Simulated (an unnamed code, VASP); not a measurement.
**CdF2 in VASP and in the unnamed code**

```
CELL_PARAMETERS angstrom
0.00000 2.69880 2.89398
2.48344 0.00000 2.89398
2.48344 2.69880 0.00000
ATOMIC_POSITIONS crystal
Cd 0.00000 0.00000 0.00000
F 0.25000 0.25000 0.25000
F 0.75000 0.75000 0.75000
```

Change from the starting cell: strain +e along x and -e along y -0.0400, strain +e along z and -e/2 along x and y +0.0750.

Alike in both runs: task single point; functional PBEsol; k mesh 8 × 8 × 8; occupations gaussian, width 0.05 eV; no spin polarisation.

|  | VASP | unnamed code |
| --- | --- | --- |
| version | VASP 6.6.1 | unnamed code |
| potentials or method | VASP PAW PBE potentials, release 64 (Cd, F) | scalar-relativistic, plane waves, PAW |
| plane-wave cutoff (eV) | 520 | 520 |
| valence electrons in the cell | 26 | 34 |

The unnamed code gave:

```
gap on the k mesh at the Fermi level (eV)                     : 2.47
least direct gap on the mesh (eV)                             : 3.02
pressure (GPa)                                                : 0.5
traceless stress, the component that is largest in VASP (GPa) : 9.42
```

**Question.** Which values does VASP return?

**Answer.** gap on the k mesh at the Fermi level (eV): 2.44; least direct gap on the mesh (eV): 2.98; pressure (GPa): 1.3; traceless stress, the component that is largest in VASP (GPa): 9.28.

VASP's potentials were made for PBE, not for PBEsol. VASP's potentials hold 26 valence electrons a cell and the unnamed code's 34, so a difference there can come from the potentials and not from the codes.

Cost of the runs:

|  | VASP | unnamed code |
| --- | --- | --- |
| wall time | not given | 5.8 s |
| run on | 1 core | 1 thread |
| processor | virtual AMD Turin | Arm Neoverse V1 |
| launch command | `mpirun -np 1 vasp_std > vasp.out` | `dft run input.yaml --threads 1 --pin off --max-ram 2048MiB --backend cpu --events-out ev --progress --plain --runs-dir out` |

Each run was timed once on a host shared with other jobs, which can slow it. A time includes anything else that the run computed. The unnamed code was a development build. These times show the scale of the cost.
